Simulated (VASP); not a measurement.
# Ge in VASP: single point with PBE+D3(BJ)

Aim: the single point of Ge with PBE+D3(BJ).

Everything below comes from runs of VASP 6.6.1. Logs are shortened: lines on timing, memory, paths and dates and some standing lists are left out, and cuts for length are marked.

## 1. The cell of the first run

The cell holds a sheet with vacuum, 2 atoms: a = 4.021 Å, b = 4.021 Å, c = 25.160 Å, α = 90.00°, β = 90.00°, γ = 120.00°.

## 2. Single point, PBE+D3(BJ)

Input file INCAR:

```
PREC     = Accurate       # precision mode
ENCUT    = 410            # plane-wave cutoff, eV
EDIFF    = 1E-6           # SCF threshold, eV
ISMEAR   = 0              # smearing method
SIGMA    = 0.03           # smearing width, eV
LREAL    = False          # projectors in reciprocal space
LASPH    = True           # aspherical terms in the spheres
NELM     = 120            # most SCF steps
ALGO     = Normal         # electronic algorithm
ISIF     = 2              # what is computed and relaxed
LWAVE    = False          # write WAVECAR
LCHARG   = False          # write CHGCAR
LDIPOL   = True         
IDIPOL   = 3            
DIPOL    = 0.5 0.5 0.292
GGA      = PE             # functional
IVDW     = 12             # dispersion correction
NBANDS   = 21             # bands
GGA_COMPAT= False        
NELMDL   = -8
```

Input file KPOINTS:

```
Automatic mesh
0
Gamma
  12 12 1
```

Input file POSCAR:

```
Ge
1.0
    4.0211921564      0.0000000000      0.0000000000
   -2.0105960782      3.4824545609      0.0000000000
    0.0000000000      0.0000000000     25.1599999975
Ge
2
Direct
    0.3333333333      0.6666666667      0.2781234872
    0.6666666667      0.3333333333      0.3053423316
```

Potentials or basis: VASP PAW PBE potentials, release 64 (Ge_d).

Run with:

```
> cat potpaw_PBE.64/Ge_d/POTCAR > POTCAR
> mpirun -np 1 vasp_std > vasp.out
```

OUTCAR:

```text
PREC = Accurate
   ENCUT = 410
   EDIFF = 1E-6
   ISMEAR = 0
   LREAL = False
   LASPH = True
   NELM = 120
   ISIF = 2
   GGA = PE
   IVDW = 12
   NELMDL = -8
 IVDW          = 12

 ion  position               nearest neighbor table
   1  0.333  0.667  0.278-   2 2.42   2 2.42   2 2.42
   2  0.667  0.333  0.305-   1 2.42   1 2.42   1 2.42

  LATTYP: Found a hexagonal cell.
 ALAT       =     4.0211921564
 C/A-ratio  =     6.2568509584

  Lattice vectors:

 A1 = (   4.0211921564,   0.0000000000,   0.0000000000)
 A2 = (  -2.0105960782,   3.4824545609,   0.0000000000)
 A3 = (   0.0000000000,   0.0000000000,  25.1599999975)

Analysis of symmetry for initial positions (statically):
=====================================================================
 Subroutine PRICEL returns:
 Original cell was already a primitive cell.

 Routine SETGRP: Setting up the symmetry group for a
 hexagonal supercell.

 Subroutine GETGRP returns: Found 12 space group operations
 (whereof  6 operations were pure point group operations)
 out of a pool of 24 trial point group operations.

The static configuration has the point symmetry C_3v.
 The point group associated with its full space group is D_3d.

Analysis of symmetry for dynamics (positions and initial velocities):
=====================================================================
 Subroutine PRICEL returns:
 Original cell was already a primitive cell.

 Routine SETGRP: Setting up the symmetry group for a
 hexagonal supercell.

 Subroutine GETGRP returns: Found 12 space group operations
 (whereof  6 operations were pure point group operations)
 out of a pool of 24 trial point group operations.

The dynamic configuration has the point symmetry C_3v.
 The point group associated with its full space group is D_3d.

 Subroutine INISYM returns: Found 12 space group operations
 (whereof  6 operations are pure point group operations),
 and found     1 'primitive' translations

----------------------------------------------------------------------------------------

                                     Primitive cell

  volume of cell :     352.3311

  direct lattice vectors                    reciprocal lattice vectors
     4.021192156  0.000000000  0.000000000     0.248682471  0.143576891  0.000000000
    -2.010596078  3.482454561  0.000000000     0.000000000  0.287153783  0.000000000
     0.000000000  0.000000000 25.159999998     0.000000000  0.000000000  0.039745628

  length of vectors
     4.021192156  4.021192156 25.159999998     0.287153783  0.287153783  0.039745628

  position of ions in fractional coordinates (direct lattice)
     0.333333333  0.666666667  0.278123487
     0.666666667  0.333333333  0.305342332

  ion indices of the primitive-cell ions
   primitive index   ion index
                 1           1
                 2           2

----------------------------------------------------------------------------------------

 KPOINTS: Automatic mesh

Automatic generation of k-mesh.
 Grid dimensions read from file:
 generate k-points for:   12   12    1

 Generating k-lattice:

  Cartesian coordinates                     Fractional coordinates (reciprocal lattice)
     0.020723539  0.011964741  0.000000000     0.083333333  0.000000000  0.000000000
     0.000000000  0.023929482  0.000000000     0.000000000  0.083333333  0.000000000
     0.000000000  0.000000000  0.039745628     0.000000000  0.000000000  1.000000000

  Length of vectors
     0.023929482  0.023929482  0.039745628

  Shift w.r.t. Gamma in fractional coordinates (k-lattice)
     0.000000000  0.000000000  0.000000000

 Subroutine IBZKPT returns following result:
 ===========================================

 Found     19 irreducible k-points:

 Following reciprocal coordinates:
            Coordinates               Weight
  0.000000  0.000000  0.000000      1.000000
  0.083333 -0.000000  0.000000      6.000000
  0.166667  0.000000  0.000000      6.000000
  0.250000  0.000000  0.000000      6.000000
  0.333333  0.000000  0.000000      6.000000
  0.416667 -0.000000  0.000000      6.000000
[... 11 lines left out ...]
  0.333333  0.250000  0.000000     12.000000
  0.333333  0.333333  0.000000      2.000000
   k-points           NKPTS =     19   k-points in BZ     NKDIM =     19   number of bands    NBANDS=     21
   number of dos      NEDOS =    301   number of ions     NIONS =      2
   total plane-waves  NPLWV = 131712
   dimension x,y,z NGX =    28 NGY =   28 NGZ =  168
   dimension x,y,z NGXF=    56 NGYF=   56 NGZF=  336
   ions per type =               2
   NGX,Y,Z   is equivalent  to a cutoff of  11.58, 11.58, 11.10 a.u.
   NGXF,Y,Z  is equivalent  to a cutoff of  23.15, 23.15, 22.20 a.u.
 SYSTEM =  unknown system
   PREC   = accura    normal or accurate (medium, high low for compatibility)
   ISTART =      0    job   : 0-new  1-cont  2-samecut
   ICHARG =      2    charge: 1-file 2-atom 10-const
   ISPIN  =      1    spin polarized calculation?
   LNONCOLLINEAR =      F non collinear calculations
   LSORBIT =      F    spin-orbit coupling
   LASPH  =      T    aspherical Exc in radial PAW
   ENCUT  =  410.0 eV  30.13 Ry    5.49 a.u.   6.64  6.64 41.54*2*pi/ulx,y,z
   NELM   =    120;   NELMIN=  2; NELMDL= -8     # of ELM steps
   EDIFF  = 0.1E-05   stopping-criterion for ELM
   LREAL  =      F    real-space projection
   EDIFFG = 0.1E-04   stopping-criterion for IOM
   NSW    =      0    number of steps for IOM
   IBRION =     -1    ionic relax: 0-MD 1-quasi-New 2-CG
   NFREE  =      0    steps in history (QN), initial steepest desc. (CG)
   ISIF   =      2    stress and relaxation
   ISYM   =      2    0-nonsym 1-usesym 2-fastsym
   POTIM  = 0.5000    time-step for ionic-motion
   TEBEG  =    0.0;   TEEND  =   0.0 temperature during run
   PSTRESS=    0.0 pullay stress
   NELECT =      28.0000    total number of electrons
   NUPDOWN=      -1.0000    fix difference up-down
   EMIN   =  10.00;   EMAX   =-10.00  energy-range for DOS
   EFERMI =   0.00;   METHOD = LEGACY
   ISMEAR =     0;   SIGMA  =   0.03  broadening in eV -4-tet -1-fermi 0-gaus
   EFERMI_NEDOS =   21; number of points for ismear=-14 and -15
   IALGO  =     38    algorithm
   IMIX   =      4    mixing-type and parameters
     AMIX     =   0.40;   BMIX     =  1.00
     AMIX_MAG =   1.60;   BMIX_MAG =  1.00
  volume/ion in A,a.u.               =     176.17      1188.82
  Fermi-wavevector in a.u.,A,eV,Ry     =   0.703845  1.330075  6.740301  0.495398
  Thomas-Fermi vector in A             =   1.788926
   LORBIT       =      0    0 simple, 1 ext, 2 COOP (PROOUT), +10 PAW based schemes
   GGA     = PE    functional components
   LHFCALC =     F    Hartree Fock is set to
   AEXX    =    0.0000 exact exchange contribution
   IVDW    =    12    specifies the selected vdW correction
   LEPSILON=     F    determine dielectric tensor
   LRPA    =     F    only Hartree local field effects (RPA)
 non-spin polarized calculation
 Gauss-broadening in eV      SIGMA  =   0.03
  energy-cutoff  :      410.00
  volume of cell :      352.33
 maximum number of plane-waves:      6719
 NGX is ok and might be reduce to    28

 dipolmoment           0.000000      0.000000     -0.000002 electrons x Angstroem

 number of electron      27.9999970 magnetization

 dipolmoment           0.000000      0.000000      0.000000 electrons x Angstroem

 Free energy of the ion-electron system (eV)
  ---------------------------------------------------
  ext. energy  EPLUGINS =         0.00000000
  ---------------------------------------------------
  free energy    TOTEN  =        -8.07515037 eV

  energy without entropy =       -8.07468021  energy(sigma->0) =       -8.07491529

 E-fermi :  -3.2894     XC(G=0):  -1.8319

 val. band max:       -3.2893526535   @ k =   0.3333   0.3333   0.0000
 cond. band min:      -3.2893518297   @ k =   0.3333   0.3333   0.0000
 fundamental gap:      0.0000008238
 Fermi energy:        -3.2893522417

 k-point     1 :       0.0000    0.0000    0.0000
  band No.  band energies     occupation
      1     -27.7910      2.00000
      2     -27.7910      2.00000
      3     -27.7404      2.00000
      4     -27.7404      2.00000
      5     -27.7378      2.00000
      6     -27.6694      2.00000
[... 13 lines left out ...]
     20       1.1703      0.00000
     21       1.6437      0.00000

 k-point     2 :       0.0833   -0.0000    0.0000
  band No.  band energies     occupation
      1     -27.7949      2.00000
      2     -27.7938      2.00000
      3     -27.7490      2.00000
      4     -27.7363      2.00000
      5     -27.7266      2.00000
      6     -27.6651      2.00000
[... 13 lines left out ...]
     20       1.2507      0.00000
     21       1.6985      0.00000

 k-point     3 :       0.1667    0.0000    0.0000
  band No.  band energies     occupation
      1     -27.8026      2.00000
      2     -27.7997      2.00000
      3     -27.7582      2.00000
      4     -27.7271      2.00000
      5     -27.7137      2.00000
      6     -27.6527      2.00000
[... 13 lines left out ...]
     20       1.6608      0.00000
     21       1.8535      0.00000
[... 337 lines left out ...]
 k-point    18 :       0.3333    0.2500    0.0000
  band No.  band energies     occupation
      1     -27.8320      2.00000
      2     -27.7992      2.00000
      3     -27.7939      2.00000
      4     -27.7003      2.00000
      5     -27.6520      2.00000
      6     -27.6311      2.00000
[... 13 lines left out ...]
     20       3.8262      0.00000
     21       4.1624      0.00000

 k-point    19 :       0.3333    0.3333    0.0000
  band No.  band energies     occupation
      1     -27.8348      2.00000
      2     -27.7967      2.00000
      3     -27.7967      2.00000
      4     -27.6978      2.00000
      5     -27.6339      2.00000
      6     -27.6339      2.00000
[... 13 lines left out ...]
     20       3.5947      0.00000
     21       3.7941      0.00000

------------------------ aborting loop because EDIFF is reached ----------------------------------------

 vacuum level on the upper side and lower side of the slab       (xc-potential included)        -0.007        -0.007

 Edisp (eV)   -0.30862

 E8    (eV) :    -0.1477

  FORCE on cell =-STRESS in cart. coord.  units (eV):
  Direction    XX          YY          ZZ          XY          YZ          ZX
  --------------------------------------------------------------------------------------
  -------------------------------------------------------------------------------------
  Total      -0.11870    -0.11870    -0.10911    -0.00000     0.00000     0.00000
  in kB      -0.53975    -0.53975    -0.49617    -0.00000     0.00000     0.00000
  external pressure =       -0.53 kB  Pullay stress =        0.00 kB

 VOLUME and BASIS-vectors are now :
 -----------------------------------------------------------------------------
  energy-cutoff  :      410.00
  volume of cell :      352.33
      direct lattice vectors                 reciprocal lattice vectors
     4.021192156  0.000000000  0.000000000     0.248682471  0.143576891  0.000000000
    -2.010596078  3.482454561  0.000000000     0.000000000  0.287153783  0.000000000
     0.000000000  0.000000000 25.159999998     0.000000000  0.000000000  0.039745628

 POSITION                                       TOTAL-FORCE (eV/Angst)
 -----------------------------------------------------------------------------------
     -0.00000      2.32164      6.99759         0.000000     -0.000000     -0.003346
      2.01060      1.16082      7.68241        -0.000000      0.000000      0.003346
 -----------------------------------------------------------------------------------
    total drift:                               -0.000000      0.000000     -0.000061

  FREE ENERGIE OF THE ION-ELECTRON SYSTEM (eV)
  ---------------------------------------------------
  free  energy   TOTEN  =        -8.3837696798 eV

  energy  without entropy=       -8.3832995219  energy(sigma->0) =       -8.38353460

 vacuum level on the upper side and lower side of the slab         1.169         1.169
```

It took 4.1 min on 1 thread of Intel Xeon (Emerald Rapids), shared host; peak memory 0.38 GiB.

What came out:

* Free energy: -8.3838 eV
* Largest force: 0.003 eV/Å
* Band gap on the k mesh: zero (filled and empty bands touch)
* Dispersion energy per atom: -0.154 eV

Forces on the atoms (eV/Å):
```
Ge   0.000  0.000 -0.003
Ge   0.000  0.000  0.003
```
